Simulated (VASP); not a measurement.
Ga2Te2Pd:

```
Ga Te Pd
1.0
     5.36251    0.00000    0.00000
     0.00000    5.36251    0.00000
     0.00000    0.00000    5.12934
Ga Te Pd
2 2 1
Cartesian
  0.0000 0.0000 0.9337
  0.0000 0.0000 3.4662
  2.6813 0.0000 4.8166
  0.0000 2.6813 4.8166
  2.6813 2.6813 4.4788
```

The cell was generated, and may not be a known phase.

| Property | Result |
| --- | --- |
| Program | VASP 6.6.1 |
| Task | relaxation of cell and atoms |
| Functional | PBE |
| Potentials or basis | VASP PAW PBE potentials, release 64 (Ga_d, Te, Pd) |
| Cutoff | 500 eV |
| k mesh | 6 × 6 × 6 |
| Occupations | gaussian, width 0.1 eV |
| Spin | no spin polarisation |

At the start: pressure 0.4 GPa; volume 29.50 Å³/atom.

Problem. How do energy, volume and symmetry change on relaxing?

Solution. Over 17 steps the energy falls by 4.9 meV/atom and the volume is 30.36 Å³/atom (+2.9 %); space group P4mm (No. 99, to 0.1 Å) before and after.

Step by step:
```
step  energy change (eV)  largest force (eV/Å)  pressure (GPa)  volume (Å³)
   1              0.0000                0.1736            0.40       147.50
   2             -0.0084                0.1066            0.02       149.09
   3             -0.0113                0.1440           -0.44       151.25
   4             -0.0163                0.1149           -0.31       151.38
   5             -0.0225                0.0818            0.08       151.66
   6             -0.0226                0.0839            0.14       151.70
   7             -0.0232                0.0675            0.04       152.18
   8             -0.0235                0.0448           -0.10       152.83
   9             -0.0238                0.0366           -0.07       152.69
  10             -0.0241                0.0274           -0.02       152.51
  11             -0.0241                0.0317            0.00       152.44
  12             -0.0243                0.0127           -0.04       152.38
  13             -0.0243                0.0242           -0.05       152.35
  14             -0.0244                0.0213            0.00       152.00
  15             -0.0244                0.0205            0.03       151.86
  16             -0.0245                0.0122            0.00       151.82
  17             -0.0245                0.0090           -0.01       151.80
```

Final structure:
```cif
data_structure
_symmetry_space_group_name_H-M 'P 1'
_symmetry_Int_Tables_number 1
_cell_length_a 5.3190
_cell_length_b 5.3190
_cell_length_c 5.3657
_cell_angle_alpha 90.000
_cell_angle_beta 90.000
_cell_angle_gamma 90.000
_cell_volume 151.80
loop_
_atom_site_label
_atom_site_type_symbol
_atom_site_fract_x
_atom_site_fract_y
_atom_site_fract_z
_atom_site_occupancy
Ga1 Ga 0.00000 0.00000 0.18653 1
Ga2 Ga 0.00000 0.00000 0.67084 1
Te1 Te 0.50000 0.00000 0.94623 1
Te2 Te 0.00000 0.50000 0.94623 1
Pd1 Pd 0.50000 0.50000 0.85919 1
```

The PBE cell relaxation behind this (5 atoms in its input) took 38 min of wall time on one MPI rank of virtual AMD Turin. Command: `mpirun -np 1 vasp_std > vasp.out`. The host was shared, so the time is rough.
